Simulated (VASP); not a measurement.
Wanted: the native input for a VASP 6.6.1 run.

* Task: single point
* Functional: PBE
* Potentials or basis: VASP PAW PBE potentials, release 64 (Zr_sv, Pb_d, O)
* Cutoff: 600 eV
* k mesh: 3 × 3 × 3
* Occupations: gaussian, width 0.15 eV
* Spin: no spin polarisation
* Dipole correction: no
* Further INCAR settings: ALGO = Normal; EDIFF = 1e-06; NBANDS = 45

The structure of ZrPb2O5 lies in POSCAR:

```
ZrPb2O5
1.0
    0.0000000000      4.3067978509      4.3067978509
    4.3067978509      0.0000000000      4.3067978509
    4.3067978509      4.3067978509      0.0000000000
Zr Pb O
1 2 5
Direct
    0.2500000000      0.2500000000      0.2500000000
    0.7500000000      0.7500000000      0.7500000000
    0.0000000000      0.0000000000      0.0000000000
    0.5000000000      0.5000000000      0.5000000000
    0.3796468703      0.3796468703      0.3796468703
    0.3796468703      0.3796468703      0.8610593892
    0.3796468703      0.8610593892      0.3796468703
    0.8610593892      0.3796468703      0.3796468703
```

The cell was generated, and may not be a known phase.

These files were run (other wordings do the same):

INCAR

```
SYSTEM = ZrPb2O5
PREC = Accurate ; ENCUT = 600
EDIFF = 1E-6 ; ISMEAR = 0
SIGMA = 0.15 ; LREAL = .False.
LASPH = .True. ; NELM = 120
ALGO = Normal ; ISIF = 2
LWAVE = .False. ; LCHARG = .True.
GGA = PE ; LELF = .True.
LVHAR = .True. ; NBANDS = 45
GGA_COMPAT = .False.
```

KPOINTS

```
Automatic mesh
0
Gamma
  3 3 3
  0 0 0
```

Potentials or basis: VASP PAW PBE potentials, release 64 (Zr_sv, Pb_d, O).

Command:

```console
$ cat potpaw_PBE.64/Zr_sv/POTCAR potpaw_PBE.64/Pb_d/POTCAR potpaw_PBE.64/O/POTCAR > POTCAR
$ mpirun -np 1 vasp_std > vasp.out
```

Results of the run:

```yaml
Pressure: 0.1 GPa
Largest_force: 0.058 eV/Å
Band_gap_on_the_k_mesh: zero (bands 35 and 36 overlap by 0.33 eV)
```

Caveat: the k points lie up to 0.42 Å⁻¹ apart; spin-orbit coupling is left out, which moves the levels of the heavy elements.

It took 88 s on 1 thread of Intel Xeon 8481C, on a shared host, peak memory 0.36 GiB.
